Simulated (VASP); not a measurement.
BaF2, 6 atoms in the cell. It takes space group P4_2/mnm (No. 136, tetragonal). The conventional cell has a = 5.914 Å, b = 5.914 Å, c = 4.183 Å, α = 90.00°, β = 90.00°, γ = 90.00°. Within 3.4 Å of Ba (site symmetry mmm) lie 6 F at 2.60 to 2.62 Å. F (site symmetry m2m) has 3 Ba at 2.60 to 2.62 Å and 1 F at 3.16 Å within 3.4 Å. 

| Item | Value |
| --- | --- |
| Program | VASP 6.6.1 |
| Task | single point |
| Functional | PBE |
| Potentials or basis | VASP PAW PBE potentials, release 64 (Ba_sv, F) |
| Cutoff | 520 eV |
| k mesh | 4 × 4 × 6 |
| Occupations | gaussian, width 0.1 eV |
| Spin | no spin polarisation |
| Dipole correction | no |
| Further INCAR settings | ALGO = Normal; EDIFF = 1e-06; NBANDS = 33 |

Potentials or basis: VASP PAW PBE potentials, release 64 (Ba_sv, F).

The run is started by

```bash
$ cat potpaw_PBE.64/Ba_sv/POTCAR potpaw_PBE.64/F/POTCAR > POTCAR
$ mpirun -np 1 vasp_std > vasp.out
```

Hardware: 1 thread of Intel(R) Xeon(R) Platinum 8488C (Sapphire Rapids) (shared host).

How long does it take, and how much memory?

Wall time 77 s on 1 thread of Intel(R) Xeon(R) Platinum 8488C (Sapphire Rapids), with other jobs on the host, peak memory 0.3 GiB. Counts: scf iterations 13, k points 24.
